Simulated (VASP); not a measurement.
# Mo (Im-3m) in VASP: notebook

Mo is run at these levels: PBE; tasks: single point, relaxation of cell and atoms.

All numbers are computed with VASP 6.6.1; they aren't measurements. Logs are shortened: lines on timing, memory, paths and dates and some standing lists are left out, and cuts for length are marked.

### 1 The cell of the first run

Symmetry: Im-3m, No. 229, cubic system. Conventional cell: a = 3.160 Å, b = 3.160 Å, c = 3.160 Å, α = 90.00°, β = 90.00°, γ = 90.00°. Within 3.6 Å of Mo (site symmetry m-3m) lie 14 Mo at 2.74 to 3.16 Å.

### 2 Single point, PBE

File INCAR:

```
SYSTEM = Mo
PREC = Accurate ; ENCUT = 520
EDIFF = 1E-7 ; ISMEAR = 0
SIGMA = 0.1 ; LREAL = .FALSE.
LASPH = .TRUE. ; NELM = 100
ALGO = Normal ; ISIF = 2
LWAVE = .FALSE. ; LCHARG = .FALSE.
GGA = PE ; NBANDS = 13
```

File KPOINTS:

```
regular mesh
0
G
  18 18 18
  0 0 0
```

File POSCAR:

```
Mo
1.0
   -1.5802329210      1.5802329210      1.5802329210
    1.5802329210     -1.5802329210      1.5802329210
    1.5802329210      1.5802329210     -1.5802329210
Mo
1
Direct
    0.0000000000      0.0000000000      0.0000000000
```

Potentials or basis: VASP PAW PBE potentials, release 64 (Mo_sv).

On the command line:

```console
> cat potpaw_PBE.64/Mo_sv/POTCAR > POTCAR
> mpirun -np 1 vasp_std > vasp.out
```

OUTCAR:

```text
SYSTEM = Mo
   PREC = Accurate
   ENCUT = 520
   EDIFF = 1E-7
   ISMEAR = 0
   LREAL = .FALSE.
   LASPH = .TRUE.
   NELM = 100
   ISIF = 2
   GGA = PE

 ion  position               nearest neighbor table
   1  0.000  0.000  0.000-

  LATTYP: Found a body centered cubic cell.
 ALAT       =     3.1604658420

  Lattice vectors:

 A1 = (  -1.5802329210,   1.5802329210,   1.5802329210)
 A2 = (   1.5802329210,  -1.5802329210,   1.5802329210)
 A3 = (   1.5802329210,   1.5802329210,  -1.5802329210)

Analysis of symmetry for initial positions (statically):
=====================================================================
 Subroutine PRICEL returns:
 Original cell was already a primitive cell.

 Routine SETGRP: Setting up the symmetry group for a
 body centered cubic supercell.

 Subroutine GETGRP returns: Found 48 space group operations
 (whereof 48 operations were pure point group operations)
 out of a pool of 48 trial point group operations.

The static configuration has the point symmetry O_h .

Analysis of symmetry for dynamics (positions and initial velocities):
=====================================================================
 Subroutine PRICEL returns:
 Original cell was already a primitive cell.

 Routine SETGRP: Setting up the symmetry group for a
 body centered cubic supercell.

 Subroutine GETGRP returns: Found 48 space group operations
 (whereof 48 operations were pure point group operations)
 out of a pool of 48 trial point group operations.

The dynamic configuration has the point symmetry O_h .

 Subroutine INISYM returns: Found 48 space group operations
 (whereof 48 operations are pure point group operations),
 and found     1 'primitive' translations

----------------------------------------------------------------------------------------

                                     Primitive cell

  volume of cell :      15.7842

  direct lattice vectors                    reciprocal lattice vectors
    -1.580232921  1.580232921  1.580232921     0.000000000  0.316409052  0.316409052
     1.580232921 -1.580232921  1.580232921     0.316409052  0.000000000  0.316409052
     1.580232921  1.580232921 -1.580232921     0.316409052  0.316409052  0.000000000

  length of vectors
     2.737043707  2.737043707  2.737043707     0.447469972  0.447469972  0.447469972

  position of ions in fractional coordinates (direct lattice)
     0.000000000  0.000000000  0.000000000

  ion indices of the primitive-cell ions
   primitive index   ion index
                 1           1

----------------------------------------------------------------------------------------

 KPOINTS: regular mesh

Automatic generation of k-mesh.
 Grid dimensions read from file:
 generate k-points for:   18   18   18

 Generating k-lattice:

  Cartesian coordinates                     Fractional coordinates (reciprocal lattice)
     0.000000000  0.017578281  0.017578281     0.055555556  0.000000000  0.000000000
     0.017578281  0.000000000  0.017578281     0.000000000  0.055555556  0.000000000
     0.017578281  0.017578281  0.000000000     0.000000000  0.000000000  0.055555556

  Length of vectors
     0.024859443  0.024859443  0.024859443

  Shift w.r.t. Gamma in fractional coordinates (k-lattice)
     0.000000000  0.000000000  0.000000000

 Subroutine IBZKPT returns following result:
 ===========================================

 Found    195 irreducible k-points:

 Following reciprocal coordinates:
            Coordinates               Weight
  0.000000  0.000000  0.000000      1.000000
  0.055556  0.000000  0.000000     12.000000
  0.111111  0.000000  0.000000     12.000000
  0.166667  0.000000  0.000000     12.000000
  0.222222  0.000000  0.000000     12.000000
  0.277778  0.000000  0.000000     12.000000
[... 16 lines left out ...]
  0.333333  0.111111 -0.000000     48.000000
  0.388889  0.111111  0.000000     48.000000
 [... further k-points ...]
   k-points           NKPTS =    195   k-points in BZ     NKDIM =    195   number of bands    NBANDS=     13
   number of dos      NEDOS =    301   number of ions     NIONS =      1
   total plane-waves  NPLWV =   8000
   dimension x,y,z NGX =    20 NGY =   20 NGZ =   20
   dimension x,y,z NGXF=    40 NGYF=   40 NGZF=   40
   ions per type =               1
   NGX,Y,Z   is equivalent  to a cutoff of  12.15, 12.15, 12.15 a.u.
   NGXF,Y,Z  is equivalent  to a cutoff of  24.30, 24.30, 24.30 a.u.
 SYSTEM =  Mo
   PREC   = accura    normal or accurate (medium, high low for compatibility)
   ISTART =      0    job   : 0-new  1-cont  2-samecut
   ICHARG =      2    charge: 1-file 2-atom 10-const
   ISPIN  =      1    spin polarized calculation?
   LNONCOLLINEAR =      F non collinear calculations
   LSORBIT =      F    spin-orbit coupling
   LASPH  =      T    aspherical Exc in radial PAW
   ENCUT  =  520.0 eV  38.22 Ry    6.18 a.u.   5.09  5.09  5.09*2*pi/ulx,y,z
   NELM   =    100;   NELMIN=  2; NELMDL= -5     # of ELM steps
   EDIFF  = 0.1E-06   stopping-criterion for ELM
   LREAL  =      F    real-space projection
   EDIFFG = 0.1E-05   stopping-criterion for IOM
   NSW    =      0    number of steps for IOM
   IBRION =     -1    ionic relax: 0-MD 1-quasi-New 2-CG
   NFREE  =      0    steps in history (QN), initial steepest desc. (CG)
   ISIF   =      2    stress and relaxation
   ISYM   =      2    0-nonsym 1-usesym 2-fastsym
   POTIM  = 0.5000    time-step for ionic-motion
   TEBEG  =    0.0;   TEEND  =   0.0 temperature during run
   PSTRESS=    0.0 pullay stress
   NELECT =      14.0000    total number of electrons
   NUPDOWN=      -1.0000    fix difference up-down
   EMIN   =  10.00;   EMAX   =-10.00  energy-range for DOS
   EFERMI =   0.00;   METHOD = LEGACY
   ISMEAR =     0;   SIGMA  =   0.10  broadening in eV -4-tet -1-fermi 0-gaus
   EFERMI_NEDOS =   21; number of points for ismear=-14 and -15
   IALGO  =     38    algorithm
   IMIX   =      4    mixing-type and parameters
     AMIX     =   0.40;   BMIX     =  1.00
     AMIX_MAG =   1.60;   BMIX_MAG =  1.00
  volume/ion in A,a.u.               =      15.78       106.52
  Fermi-wavevector in a.u.,A,eV,Ry     =   1.572931  2.972409 33.662347  2.474113
  Thomas-Fermi vector in A             =   2.674292
   LORBIT       =      0    0 simple, 1 ext, 2 COOP (PROOUT), +10 PAW based schemes
   GGA     = PE    functional components
   LHFCALC =     F    Hartree Fock is set to
   AEXX    =    0.0000 exact exchange contribution
   IVDW    =     0    specifies the selected vdW correction
   LEPSILON=     F    determine dielectric tensor
   LRPA    =     F    only Hartree local field effects (RPA)
 non-spin polarized calculation
 Gauss-broadening in eV      SIGMA  =   0.10
  energy-cutoff  :      520.00
  volume of cell :       15.78
 maximum number of plane-waves:       438
   NGX = 11   NGY = 11   NGZ = 11

 number of electron      14.0000004 magnetization

 Free energy of the ion-electron system (eV)
  ---------------------------------------------------
  ext. energy  EPLUGINS =         0.00000000
  ---------------------------------------------------
  free energy    TOTEN  =       -10.93495467 eV

  energy without entropy =      -10.93230214  energy(sigma->0) =      -10.93362841

 E-fermi :  12.4553     XC(G=0): -13.3358

 val. band max:       12.4356671079   @ k =   0.3889   0.1111   0.0000
 cond. band min:      12.4590064390   @ k =  -0.3889   0.4444   0.2778
 fundamental gap:      0.0233393310
 Fermi energy:        12.4552546064

 k-point     1 :       0.0000    0.0000    0.0000
  band No.  band energies     occupation
      1     -48.8421      2.00000
      2     -22.1305      2.00000
      3     -22.1305      2.00000
      4     -22.1305      2.00000
      5       5.2342      2.00000
      6      11.0922      2.00000
      7      11.0922      2.00000
      8      11.0922      2.00000
      9      14.0822      0.00000
     10      14.0822      0.00000
     11      27.2549      0.00000
     12      27.2549      0.00000
     13      27.2549      0.00000

 k-point     2 :       0.0556    0.0000    0.0000
  band No.  band energies     occupation
      1     -48.8346      2.00000
      2     -22.1743      2.00000
      3     -22.1440      2.00000
      4     -22.1308      2.00000
      5       5.3699      2.00000
      6      11.0158      2.00000
      7      11.0802      2.00000
      8      11.2189      2.00000
      9      13.9684      0.00000
     10      14.0841      0.00000
     11      27.3568      0.00000
     12      27.4832      0.00000
     13      27.5211      0.00000

 k-point     3 :       0.1111    0.0000    0.0000
  band No.  band energies     occupation
      1     -48.8129      2.00000
      2     -22.2993      2.00000
      3     -22.1828      2.00000
      4     -22.1317      2.00000
      5       5.7577      2.00000
      6      10.8034      2.00000
      7      11.0266      2.00000
      8      11.5935      2.00000
      9      13.7171      0.00000
     10      14.0950      0.00000
     11      27.5993      0.00000
     12      28.1486      0.00000
     13      28.1806      0.00000
[... 305 lines left out ...]
 k-point    23 :       0.3333    0.1111   -0.0000
  band No.  band energies     occupation
      1     -48.6087      2.00000
      2     -23.3095      2.00000
      3     -22.5563      2.00000
      4     -22.1984      2.00000
      5       7.7118      2.00000
      6       9.3624      2.00000
      7      11.8099      2.00000
      8      13.8629      0.00000
      9      14.8540      0.00000
     10      16.8913      0.00000
     11      24.9986      0.00000
     12      25.8352      0.00000
     13      30.2211      0.00000

 k-point    24 :       0.3889    0.1111    0.0000
  band No.  band energies     occupation
      1     -48.5876      2.00000
      2     -23.4038      2.00000
      3     -22.6015      2.00000
      4     -22.2002      2.00000
      5       7.5798      2.00000
      6       9.2367      2.00000
      7      12.4357      1.21823
      8      13.9823      0.00000
      9      15.1008      0.00000
     10      17.7567      0.00000
     11      24.0211      0.00000
     12      25.1821      0.00000
     13      29.3150      0.00000

 [... further k-points ...]
[... 5 lines left out ...]
  --------------------------------------------------------------------------------------
  -------------------------------------------------------------------------------------
  Total        0.0490729      0.0490729      0.0490729      0.0000000      0.0000000      0.0000000
  in kB        4.9811470      4.9811470      4.9811470      0.0000000      0.0000000      0.0000000
  external PRESSURE =       4.9811470 kB  Pullay stress =       0.0000000 kB

 VOLUME and BASIS-vectors are now :
 -----------------------------------------------------------------------------
  energy-cutoff  :      520.00
  volume of cell :       15.78
      direct lattice vectors                 reciprocal lattice vectors
    -1.580232921  1.580232921  1.580232921     0.000000000  0.316409052  0.316409052
     1.580232921 -1.580232921  1.580232921     0.316409052  0.000000000  0.316409052
     1.580232921  1.580232921 -1.580232921     0.316409052  0.316409052  0.000000000

 POSITION                                       TOTAL-FORCE (eV/Angst)
 -----------------------------------------------------------------------------------
      0.00000      0.00000      0.00000         0.000000     -0.000000      0.000000
 -----------------------------------------------------------------------------------
    total drift:                                0.000000      0.000000      0.000000

  FREE ENERGIE OF THE ION-ELECTRON SYSTEM (eV)
  ---------------------------------------------------
  free  energy   TOTEN  =       -10.9349546664 eV

  energy  without entropy=      -10.9323021440  energy(sigma->0) =      -10.93362841
```

It took 18 s on 1 thread of Intel Xeon Platinum 8488C (Sapphire Rapids), shared host; peak memory 0.15 GiB.

What came out:

| Quantity | Value |
| --- | --- |
| Free energy | -10.9350 eV |
| Pressure | 0.5 GPa |
| Band gap on the k mesh | zero (bands 7 and 8 overlap by 5.27 eV) |

### 3 Relaxation of cell and atoms, PBE

This run uses another cell than the first one, of 15.83 Å³/atom.

File INCAR:

```
PREC = Accurate
ENCUT = 600
EDIFF = 1E-6
ISMEAR = 0
SIGMA = 0.1
LREAL = F
LASPH = T
NELM = 80
ALGO = Normal
ISIF = 3
LWAVE = F
LCHARG = F
GGA = PE
IBRION = 2
NSW = 80
EDIFFG = -0.01
```

File KPOINTS:

```
Automatic mesh
0
Gamma
  18 18 18
```

File POSCAR:

```
Mo
1.0
   -1.5817560469      1.5817560469      1.5817560469
    1.5817560469     -1.5817560469      1.5817560469
    1.5817560469      1.5817560469     -1.5817560469
Mo
1
Direct
    0.0000000000      0.0000000000      0.0000000000
```

Potentials or basis: VASP PAW PBE potentials, release 64 (Mo_sv).

On the command line:

```console
> cat potpaw_PBE.64/Mo_sv/POTCAR > POTCAR
> mpirun -np 1 vasp_std > vasp.out
```

It took 34 s on 1 thread of Intel Xeon Platinum 8488C (Sapphire Rapids), shared host; peak memory 0.18 GiB.

The run converged. Its results:

```yaml
Free_energy: -10.9351 eV
Relaxed_volume: 15.81 Å³/atom
Relaxed_cell: a = 2.738 Å, b = 2.738 Å, c = 2.738 Å, α = 109.47°, β = 109.47°, γ = 109.47°
Space_group_after_relaxing_to_0.1_Å: Im-3m (No. 229)
Energy_gained_by_relaxing: 0.0 meV/atom
Ionic_steps: 3
Pressure_after_relaxing: 0.0 GPa
Band_gap_on_the_k_mesh: zero (bands 7 and 8 overlap by 5.26 eV)
```

Final structure:
```yaml
crystal:
  lattice:
    - [-1.58101, 1.58101, 1.58101]
    - [1.58101, -1.58101, 1.58101]
    - [1.58101, 1.58101, -1.58101]
  atoms:
    - { symbol: Mo, position: [0.00000, 0.00000, 0.00000] }
```

Levels at points of the mesh, in eV from the Fermi level:
| k point | band 4 | band 5 | band 6 | band 7 | band 8 | band 9 | band 10 | band 11 |
| --- | --- | --- | --- | --- | --- | --- | --- | --- |
| (0.00, 0.00, 0.00) | -34.59 | -7.22 | -1.36 | -1.36 | -1.36 | 1.62 | 1.62 | 14.80 |
| (0.50, 0.00, 0.00) | -34.60 | -5.27 | -3.37 | 1.57 | 1.65 | 2.27 | 4.65 | 11.46 |
| (0.50, 0.50, 0.50) | -35.52 | -5.37 | -5.37 | 3.90 | 3.90 | 3.90 | 8.96 | 8.96 |
